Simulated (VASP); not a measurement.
A run of VASP 6.6.1:

The input INCAR:

```
PREC = Accurate ; ENCUT = 500
EDIFF = 1E-6 ; ISMEAR = -1
SIGMA = 0.15 ; LREAL = False
LASPH = True ; NELM = 120
ALGO = Normal ; ISIF = 2
LWAVE = False ; LCHARG = False
GGA = PS ; NBANDS = 20
GGA_COMPAT = False
```

The input KPOINTS:

```
Automatic mesh
0
Gamma
  16 16 14
```

POSCAR

```
Ga
1.0
    1.2931258938     -3.8361116753      0.0000000000
    1.2931258938      3.8361116753      0.0000000000
    0.0000000000      0.0000000000      3.0724268339
Ga
2
Direct
    0.8670912765      0.1329087235      0.2500000000
    0.1329087235      0.8670912765      0.7500000000
```

Potentials or basis: VASP PAW PBE potentials, release 64 (Ga_d).

Command:

```bash
$ cat potpaw_PBE.64/Ga_d/POTCAR > POTCAR
$ mpirun -np 1 vasp_std > vasp.out
```

Hardware: 1 thread of Intel(R) Xeon(R) Processor (Emerald Rapids), with other jobs on the host.

Q: How long does it take, and how much memory?

A: Run time: 3.8 min on 1 thread of Intel(R) Xeon(R) Processor (Emerald Rapids), on a shared host, peak memory 0.37 GiB. Counts: scf iterations 10, k points 584.
